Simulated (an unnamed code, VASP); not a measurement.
## Ni in VASP and in the unnamed code

```
Ni
1.0
     1.24513    0.71888    4.05955
    -1.24513    0.71888    4.05955
     0.00000   -1.43775    4.05955
Ni
2
Cartesian
  0.0000 0.0000 9.1340
  0.0000 0.0000 3.0447
```

Alike in both runs: functional PBE; k mesh 12 × 12 × 12; occupations gaussian, width 0.1 eV; collinear spin.

The unnamed code relaxed the structure, and its values are those at the end. VASP's run is a single point on that final structure, the one shown.

```csv
,VASP,unnamed code
version,VASP 6.6.1,unnamed code
potentials or method,"VASP PAW PBE potentials, release 64 (Ni), cutoff 520 eV","scalar-relativistic, plane waves, PAW"
valence electrons in the cell,20,36
```

```tsv
	VASP	unnamed code	unnamed code less VASP
gap on the k mesh at the Fermi level (eV)	none	none	-
pressure (GPa)	-0.1	0.1	+0.18
net moment per atom (μB)	0.66	0.67	+0.015
size of the moment on the site where the two differ most (μB)	0.67	0.71	+0.043
```

Site moments also hang on the region over which each program counts them. A gap of «none» marks a metal or a gap that the smearing closes. VASP's potentials hold 20 valence electrons a cell and the unnamed code's 36, so a difference there can come from the potentials and not from the codes.

Cost of the runs:

- unnamed code: 26 s of wall time on 2 threads of an AMD EPYC 9R14 (Zen 4), started by `dft run input.yaml --threads 2 --pin off --max-ram 5120MiB --backend cpu --events-out ev --progress --plain --runs-dir out`.

Each time is that of a single run on a host shared with other jobs, which can slow it. The unnamed code's time covers its whole relaxation, of 5 steps. The unnamed code was a development build.
